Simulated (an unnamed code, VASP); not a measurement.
## SrAl4Bi in VASP and in the unnamed code

```
Sr Al Bi
1.0
     0.00000    3.87777    3.87777
     3.87777    0.00000    3.87777
     3.87777    3.87777    0.00000
Sr Al Bi
1 4 1
Direct
  0.00000 0.00000 0.00000
  0.37500 0.87500 0.37500
  0.37500 0.37500 0.87500
  0.37500 0.37500 0.37500
  0.87500 0.37500 0.37500
  0.75000 0.75000 0.75000
```

Alike in both runs: task relaxation of cell and atoms; functional PBE; k mesh 4 × 4 × 4; occupations gaussian, width 0.1 eV; no spin polarisation.

|  | VASP | unnamed code |
| --- | --- | --- |
| version | VASP 6.6.1 | unnamed code |
| potentials or method | VASP PAW PBE potentials, release 64 (Sr_sv, Al, Bi_d) | scalar-relativistic, plane waves, PAW |
| plane-wave cutoff (eV) | 600 | 420 |
| valence electrons in the cell | 37 | 37 |

|  | VASP | unnamed code | unnamed code less VASP |
| --- | --- | --- | --- |
| gap on the k mesh at the Fermi level, each at its own relaxed structure (eV) | none | none | - |
| relaxed volume (Å³/atom) | 22.89 | 22.76 | -0.128 |
| relaxed length of the cell vector where the two differ most in proportion (Å) | 5.791 | 5.781 | -0.0108 |

A gap of «none» marks a metal or a gap that the smearing closes.

Spin-orbit coupling is off throughout. Noted on VASP's run: the volume moved by over 15 %.

Cost of the runs:

|  | VASP | unnamed code |
| --- | --- | --- |
| wall time | not given | 8.3 s |
| run on | 1 core | 1 thread |
| processor | AMD EPYC 9R45 (Zen 5) | Intel Xeon Platinum 8488C (Sapphire Rapids) |
| launch command | `mpirun -np 1 vasp_std > vasp.out` | `dft run input.yaml --threads 1 --pin off --max-ram 2560MiB --backend cpu --events-out ev --progress --plain --runs-dir out` |

Each run was timed once on a shared host, so it is rough. The unnamed code's time covers its whole relaxation, of 4 steps. The unnamed code was a development build.
